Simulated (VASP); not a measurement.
Write the native input for VASP 6.6.1 that does the following.

| Quantity | Value |
| --- | --- |
| Task | single point |
| Functional | PBEsol |
| Potentials or basis | VASP PAW PBE potentials, release 64 (N) |
| Cutoff | 520 eV |
| k mesh | 1 × 1 × 1 |
| Occupations | gaussian, width 0.005 eV |
| Spin | collinear spin, ferromagnetic start |
| Starting moments | [3.0] μB |
| Dipole correction | no |
| Further INCAR settings | ALGO = Normal; EDIFF = 1e-06; NBANDS = 12; NELMDL = -8 |

The structure of N lies in POSCAR:

```
N
1.0
   10.0000000000      0.0000000000      0.0000000000
    0.0000000000     10.3000000000      0.0000000000
    0.0000000000      0.0000000000     10.6000000000
N
1
Direct
    0.5000000000      0.4854368932      0.4716981132
```

One way to write it, as run:

INCAR

```
SYSTEM = N
PREC = Accurate
ENCUT = 520
EDIFF = 1E-6
ISMEAR = 0
SIGMA = 0.005
LREAL = .FALSE.
LASPH = .TRUE.
NELM = 200
ALGO = Normal
ISIF = 2
LWAVE = .FALSE.
LCHARG = .TRUE.
ISPIN = 2
MAGMOM = 3
LORBIT = 11
GGA = PS
LELF = .TRUE.
LVHAR = .TRUE.
NBANDS = 12
GGA_COMPAT = .FALSE.
NELMDL = -8
```

KPOINTS

```
regular mesh
0
G
  1 1 1
  0 0 0
```

Potentials or basis: VASP PAW PBE potentials, release 64 (N).

Run with:

```sh
$ cat potpaw_PBE.64/N/POTCAR > POTCAR
$ mpirun -np 1 vasp_gam > vasp.out
```

It gave:

The gap between the frontier levels is 4.25 eV, the net moment is 3.00 μB per cell and the site moments are N +1.94 μB. The valence electrons inside the program's atomic spheres are N 3.27.

Wall time 2.9 min on 1 thread of Intel Xeon 6975P-C, on a shared host, peak memory 1.2 GiB.
